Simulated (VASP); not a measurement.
# RePd3 (Pm-3m) in VASP: notebook

RePd3 is run at these levels: LDA; tasks: single point, relaxation of volume and atoms at fixed shape.

All numbers are computed with VASP 6.6.1; they aren't measurements. Logs are shortened: lines on timing, memory, paths and dates and some standing lists are left out, and cuts for length are marked.

### Step 1. The cell of the first run

It takes space group Pm-3m (No. 221, cubic). The conventional cell has a = 3.833 Å, b = 3.833 Å, c = 3.833 Å, α = 90.00°, β = 90.00°, γ = 90.00°. Re (site symmetry m-3m) has 12 Pd at 2.71 Å within 3.6 Å. Within 3.6 Å of Pd (site symmetry 4/mmm) lie 4 Re at 2.71 Å and 8 Pd at 2.71 Å.

### Step 2. Single point, LDA

The input, INCAR:

```
SYSTEM = RePd3
PREC = Accurate ; ENCUT = 600
EDIFF = 1E-6 ; ISMEAR = 1
SIGMA = 0.05 ; LREAL = .FALSE.
LASPH = .TRUE. ; NELM = 120
ALGO = Normal ; ISIF = 2
LWAVE = .FALSE. ; LCHARG = .FALSE.
NBANDS = 26 ; GGA_COMPAT = .FALSE.
```

The input, KPOINTS:

```
Automatic mesh
0
G
  5 5 5
  0 0 0
```

The input, POSCAR:

```
RePd3
1.0
    3.8325806561      0.0000000000      0.0000000000
    0.0000000000      3.8325806561      0.0000000000
    0.0000000000      0.0000000000      3.8325806561
Re Pd
1 3
Direct
    0.0000000000      0.0000000000      0.0000000000
    0.0000000000      0.5000000000      0.5000000000
    0.5000000000      0.0000000000      0.5000000000
    0.5000000000      0.5000000000      0.0000000000
```

Potentials or basis: VASP PAW LDA potentials, release 64 (Re, Pd).

Launch:

```
> cat potpaw_LDA.64/Re/POTCAR potpaw_LDA.64/Pd/POTCAR > POTCAR
> mpirun -np 1 vasp_std > vasp.out
```

OUTCAR:

```text
SYSTEM = RePd3
   PREC = Accurate
   ENCUT = 600
   EDIFF = 1E-6
   ISMEAR = 1
   LREAL = .FALSE.
   LASPH = .TRUE.
   NELM = 120
   ISIF = 2

 ion  position               nearest neighbor table
   1  0.000  0.000  0.000-   2 2.71   3 2.71   4 2.71   2 2.71   3 2.71   2 2.71   4 2.71   2 2.71
                             3 2.71   4 2.71   3 2.71   4 2.71
   2  0.000  0.500  0.500-   1 2.71   3 2.71   4 2.71   1 2.71   4 2.71   1 2.71   3 2.71   1 2.71
                             3 2.71   4 2.71   4 2.71   3 2.71
   3  0.500  0.000  0.500-   1 2.71   2 2.71   4 2.71   1 2.71   4 2.71   2 2.71   4 2.71   4 2.71
                             1 2.71   2 2.71   1 2.71   2 2.71
   4  0.500  0.500  0.000-   1 2.71   2 2.71   3 2.71   2 2.71   3 2.71   1 2.71   3 2.71   3 2.71
                             1 2.71   2 2.71   2 2.71   1 2.71

  LATTYP: Found a simple cubic cell.
 ALAT       =     3.8325806561

  Lattice vectors:

 A1 = (   3.8325806561,   0.0000000000,   0.0000000000)
 A2 = (   0.0000000000,   3.8325806561,   0.0000000000)
 A3 = (   0.0000000000,   0.0000000000,   3.8325806561)

Analysis of symmetry for initial positions (statically):
=====================================================================
 Subroutine PRICEL returns:
 Original cell was already a primitive cell.

 Routine SETGRP: Setting up the symmetry group for a
 simple cubic supercell.

 Subroutine GETGRP returns: Found 48 space group operations
 (whereof 48 operations were pure point group operations)
 out of a pool of 48 trial point group operations.

The static configuration has the point symmetry O_h .

Analysis of symmetry for dynamics (positions and initial velocities):
=====================================================================
 Subroutine PRICEL returns:
 Original cell was already a primitive cell.

 Routine SETGRP: Setting up the symmetry group for a
 simple cubic supercell.

 Subroutine GETGRP returns: Found 48 space group operations
 (whereof 48 operations were pure point group operations)
 out of a pool of 48 trial point group operations.

The dynamic configuration has the point symmetry O_h .

 Subroutine INISYM returns: Found 48 space group operations
 (whereof 48 operations are pure point group operations),
 and found     1 'primitive' translations

----------------------------------------------------------------------------------------

                                     Primitive cell

  volume of cell :      56.2955

  direct lattice vectors                    reciprocal lattice vectors
     3.832580656  0.000000000  0.000000000     0.260920797  0.000000000  0.000000000
     0.000000000  3.832580656  0.000000000     0.000000000  0.260920797  0.000000000
     0.000000000  0.000000000  3.832580656     0.000000000  0.000000000  0.260920797

  length of vectors
     3.832580656  3.832580656  3.832580656     0.260920797  0.260920797  0.260920797

  position of ions in fractional coordinates (direct lattice)
     0.000000000  0.000000000  0.000000000
     0.000000000  0.500000000  0.500000000
     0.500000000  0.000000000  0.500000000
     0.500000000  0.500000000  0.000000000

  ion indices of the primitive-cell ions
   primitive index   ion index
                 1           1
                 2           2
                 3           3
                 4           4

----------------------------------------------------------------------------------------

 KPOINTS: Automatic mesh

Automatic generation of k-mesh.
 Grid dimensions read from file:
 generate k-points for:    5    5    5

 Generating k-lattice:

  Cartesian coordinates                     Fractional coordinates (reciprocal lattice)
     0.052184159  0.000000000  0.000000000     0.200000000  0.000000000  0.000000000
     0.000000000  0.052184159  0.000000000     0.000000000  0.200000000  0.000000000
     0.000000000  0.000000000  0.052184159     0.000000000  0.000000000  0.200000000

  Length of vectors
     0.052184159  0.052184159  0.052184159

  Shift w.r.t. Gamma in fractional coordinates (k-lattice)
     0.000000000  0.000000000  0.000000000

 Subroutine IBZKPT returns following result:
 ===========================================

 Found     10 irreducible k-points:

 Following reciprocal coordinates:
            Coordinates               Weight
  0.000000  0.000000  0.000000      1.000000
  0.200000  0.000000  0.000000      6.000000
  0.400000  0.000000  0.000000      6.000000
  0.200000  0.200000  0.000000     12.000000
  0.400000  0.200000  0.000000     24.000000
  0.400000  0.400000  0.000000     12.000000
  0.200000  0.200000  0.200000      8.000000
  0.400000  0.200000  0.200000     24.000000
  0.400000  0.400000  0.200000     24.000000
  0.400000  0.400000  0.400000      8.000000
   k-points           NKPTS =     10   k-points in BZ     NKDIM =     10   number of bands    NBANDS=     26
   number of dos      NEDOS =    301   number of ions     NIONS =      4
   total plane-waves  NPLWV =  32768
   dimension x,y,z NGX =    32 NGY =   32 NGZ =   32
   dimension x,y,z NGXF=    64 NGYF=   64 NGZF=   64
   ions per type =               1   3
   NGX,Y,Z   is equivalent  to a cutoff of  13.88, 13.88, 13.88 a.u.
   NGXF,Y,Z  is equivalent  to a cutoff of  27.76, 27.76, 27.76 a.u.
 SYSTEM =  RePd3
   PREC   = accura    normal or accurate (medium, high low for compatibility)
   ISTART =      0    job   : 0-new  1-cont  2-samecut
   ICHARG =      2    charge: 1-file 2-atom 10-const
   ISPIN  =      1    spin polarized calculation?
   LNONCOLLINEAR =      F non collinear calculations
   LSORBIT =      F    spin-orbit coupling
   LASPH  =      T    aspherical Exc in radial PAW
   ENCUT  =  600.0 eV  44.10 Ry    6.64 a.u.   7.65  7.65  7.65*2*pi/ulx,y,z
   NELM   =    120;   NELMIN=  2; NELMDL= -5     # of ELM steps
   EDIFF  = 0.1E-05   stopping-criterion for ELM
   LREAL  =      F    real-space projection
   EDIFFG = 0.1E-04   stopping-criterion for IOM
   NSW    =      0    number of steps for IOM
   IBRION =     -1    ionic relax: 0-MD 1-quasi-New 2-CG
   NFREE  =      0    steps in history (QN), initial steepest desc. (CG)
   ISIF   =      2    stress and relaxation
   ISYM   =      2    0-nonsym 1-usesym 2-fastsym
   POTIM  = 0.5000    time-step for ionic-motion
   TEBEG  =    0.0;   TEEND  =   0.0 temperature during run
   PSTRESS=    0.0 pullay stress
   NELECT =      37.0000    total number of electrons
   NUPDOWN=      -1.0000    fix difference up-down
   EMIN   =  10.00;   EMAX   =-10.00  energy-range for DOS
   EFERMI =   0.00;   METHOD = LEGACY
   ISMEAR =     1;   SIGMA  =   0.05  broadening in eV -4-tet -1-fermi 0-gaus
   EFERMI_NEDOS =   21; number of points for ismear=-14 and -15
   IALGO  =     38    algorithm
   IMIX   =      4    mixing-type and parameters
     AMIX     =   0.40;   BMIX     =  1.00
     AMIX_MAG =   1.60;   BMIX_MAG =  1.00
  volume/ion in A,a.u.               =      14.07        94.98
  Fermi-wavevector in a.u.,A,eV,Ry     =   1.423369  2.689777 27.565113  2.025979
  Thomas-Fermi vector in A             =   2.543974
   LORBIT       =      0    0 simple, 1 ext, 2 COOP (PROOUT), +10 PAW based schemes
   GGA     = CA    functional components
   LHFCALC =     F    Hartree Fock is set to
   AEXX    =    0.0000 exact exchange contribution
   IVDW    =     0    specifies the selected vdW correction
   LEPSILON=     F    determine dielectric tensor
   LRPA    =     F    only Hartree local field effects (RPA)
 non-spin polarized calculation
 Methfessel and Paxton  Order N= 1 SIGMA  =   0.05
  energy-cutoff  :      600.00
  volume of cell :       56.30
 maximum number of plane-waves:      1887
 NGX is ok and might be reduce to    32

 number of electron      36.9999989 magnetization

 Free energy of the ion-electron system (eV)
  ---------------------------------------------------
  ext. energy  EPLUGINS =         0.00000000
  ---------------------------------------------------
  free energy    TOTEN  =       -32.28812302 eV

  energy without entropy =      -32.28631447  energy(sigma->0) =      -32.28752017

 E-fermi :  10.6596     XC(G=0): -13.8996

 val. band max:       10.6391058431   @ k =   0.4000   0.0000   0.0000
 cond. band min:      10.6742255276   @ k =   0.4000   0.4000   0.4000
 fundamental gap:      0.0351196844
 Fermi energy:        10.6595781101

 k-point     1 :       0.0000    0.0000    0.0000
  band No.  band energies     occupation
      1       1.6391      2.00000
      2       3.7426      2.00000
      3       3.7426      2.00000
      4       3.8847      2.00000
      5       4.1910      2.00000
      6       4.1910      2.00000
[... 18 lines left out ...]
     25      20.9924      0.00000
     26      22.5528      0.00000

 k-point     2 :       0.2000    0.0000    0.0000
  band No.  band energies     occupation
      1       2.1686      2.00000
      2       4.0287      2.00000
      3       4.1086      2.00000
      4       4.1981      2.00000
      5       4.4041      2.00000
      6       4.5258      2.00000
[... 18 lines left out ...]
     25      21.0449      0.00000
     26      21.2346      0.00000

 k-point     3 :       0.4000    0.0000    0.0000
  band No.  band energies     occupation
      1       3.4717      2.00000
      2       4.4426      2.00000
      3       4.8904      2.00000
      4       4.9088      2.00000
      5       4.9891      2.00000
      6       5.4880      2.00000
[... 166 lines left out ...]
 k-point     9 :       0.4000    0.4000    0.2000
  band No.  band energies     occupation
      1       4.1520      2.00000
      2       4.6725      2.00000
      3       4.8430      2.00000
      4       4.9422      2.00000
      5       6.0697      2.00000
      6       6.1437      2.00000
[... 18 lines left out ...]
     25      18.7563      0.00000
     26      20.2267      0.00000

 k-point    10 :       0.4000    0.4000    0.4000
  band No.  band energies     occupation
      1       3.7408      2.00000
      2       4.1656      2.00000
      3       4.2899      2.00000
      4       4.2899      2.00000
      5       6.3974      2.00000
      6       6.3974      2.00000
[... 18 lines left out ...]
     25      17.6833      0.00000
     26      19.1519      0.00000

------------------------ aborting loop because EDIFF is reached ----------------------------------------

  FORCE on cell =-STRESS in cart. coord.  units (eV):
  Direction    XX          YY          ZZ          XY          YZ          ZX
  --------------------------------------------------------------------------------------
  -------------------------------------------------------------------------------------
  Total        0.1425540      0.1425540      0.1425540      0.0000000     -0.0000000      0.0000000
  in kB        4.0571041      4.0571041      4.0571041      0.0000000     -0.0000000      0.0000000
  external PRESSURE =       4.0571041 kB  Pullay stress =       0.0000000 kB

 VOLUME and BASIS-vectors are now :
 -----------------------------------------------------------------------------
  energy-cutoff  :      600.00
  volume of cell :       56.30
      direct lattice vectors                 reciprocal lattice vectors
     3.832580656  0.000000000  0.000000000     0.260920797  0.000000000  0.000000000
     0.000000000  3.832580656  0.000000000     0.000000000  0.260920797  0.000000000
     0.000000000  0.000000000  3.832580656     0.000000000  0.000000000  0.260920797

 POSITION                                       TOTAL-FORCE (eV/Angst)
 -----------------------------------------------------------------------------------
      0.00000      0.00000      0.00000         0.000000      0.000000      0.000000
      0.00000      1.91629      1.91629         0.000000      0.000000      0.000000
      1.91629      0.00000      1.91629         0.000000      0.000000      0.000000
      1.91629      1.91629      0.00000         0.000000      0.000000      0.000000
 -----------------------------------------------------------------------------------
    total drift:                                0.000000     -0.000000     -0.000000

  FREE ENERGIE OF THE ION-ELECTRON SYSTEM (eV)
  ---------------------------------------------------
  free  energy   TOTEN  =       -32.2881230232 eV

  energy  without entropy=      -32.2863144720  energy(sigma->0) =      -32.28752017
```

Wall time 11 s (1 thread of Intel Xeon (Emerald Rapids), shared host); peak memory 0.16 GiB.

What came out:

```yaml
Free_energy: -32.2881 eV
Pressure: 0.4 GPa
Band_gap_on_the_k_mesh: zero (an odd number of electrons rules out a gap without spin polarisation)
```

Caveat: spin-orbit coupling is left out, which moves the levels of the heavy elements.

[end of part 1 of 2]

The gap in the log of VASP goes by the Fermi energy; the results here count the filled bands.